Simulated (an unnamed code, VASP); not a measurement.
# One calculation of ScAl4As, two programs

```
Sc Al As
1.0
     3.75158    0.00000    0.00000
     0.00000    3.75158    0.00000
     0.00000    0.00000   10.03247
Sc Al As
1 4 1
Cartesian
  1.8758 1.8758 5.0162
  0.0000 0.0000 5.0162
  0.0000 0.0000 7.4910
  0.0000 0.0000 2.5414
  1.8758 1.8758 0.0000
  0.0000 0.0000 0.0000
```

Alike in both runs: functional PBE; k mesh 10 × 10 × 4; occupations gaussian, width 0.1 eV; no spin polarisation.

The unnamed code relaxed the structure, and its values are those at the end. VASP's run is a single point on that final structure, the one shown.

|  | VASP | unnamed code |
| --- | --- | --- |
| version | VASP 6.6.1 | unnamed code |
| potentials or method | VASP PAW PBE potentials, release 64 (Sc_sv, Al, As) | scalar-relativistic, plane waves, PAW |
| plane-wave cutoff (eV) | 520 | 420 |
| valence electrons in the cell | 28 | 38 |

VASP gave:

- gap on the k mesh at the Fermi level (eV): none
- pressure (GPa): 0.1

Problem. Estimate the unnamed code's values.

Solution. gap on the k mesh at the Fermi level (eV): none; pressure (GPa): 0.0.

A gap of «none» marks a metal or a gap that the smearing closes. With one functional, cell and mesh, what is left measures potentials, basis and numerics. VASP's potentials hold 28 valence electrons a cell and the unnamed code's 38, so a difference there can come from the potentials and not from the codes.

Cost of the runs:

- unnamed code: 148 s of wall time on 1 thread of an Intel Xeon at 2.5 GHz (Skylake/Cascade Lake), started by `dft run input.yaml --threads 1 --pin off --max-ram 2560MiB --backend cpu --events-out ev --progress --plain --runs-dir out`.

Each run was timed once on a host shared with other jobs, which can slow it. The unnamed code's time covers its whole relaxation, of 5 steps. The unnamed code was a development build.
